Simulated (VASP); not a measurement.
The system is InAs.

```xyz
2
Lattice="0.0315 3.0555 3.0555 3.0555 0.0315 3.0555 3.0555 3.0555 0.0315" Properties=species:S:1:pos:R:3 pbc="T T T"
In    0.0052    0.0052    0.0052
As    1.5305    1.5305    1.5305
```

This cell differs from its parent crystal: epitaxial 111 strain -1.0%.

Base run:

- Program: VASP 6.6.1
- Functional: r2SCAN
- Potentials or basis: VASP PAW PBE potentials, release 64 (In_d, As)
- Cutoff: 520 eV
- k mesh: 8 × 8 × 8
- Occupations: fermi-dirac, width 0.02 eV
- Spin: no spin polarisation

Its results: band gap on the k mesh 0.12 eV; pressure 0.9 GPa.

Problem. The run is repeated on the same cell with these changes: functional from r2SCAN to PBE. What comes out?

Solution. Band gap on the k mesh zero (filled and empty bands touch); pressure 2.9 GPa.

Caveats: spin-orbit coupling is left out, which moves the levels of the heavy elements; the PAW data sets were made with another functional, which shifts forces and pressure a little (at least some runs); semilocal functionals underestimate gaps, so a narrow gap can read as zero (at least some runs).

Wall times with 2 atoms in the input: PBE single point, 57 s; r2SCAN single point, 4 min. They ran on one MPI rank of Intel Xeon 8259CL. Launch command: `mpirun -np 1 vasp_std > vasp.out`. This isn't a like-for-like benchmark. The hosts were shared, so the times are rough.
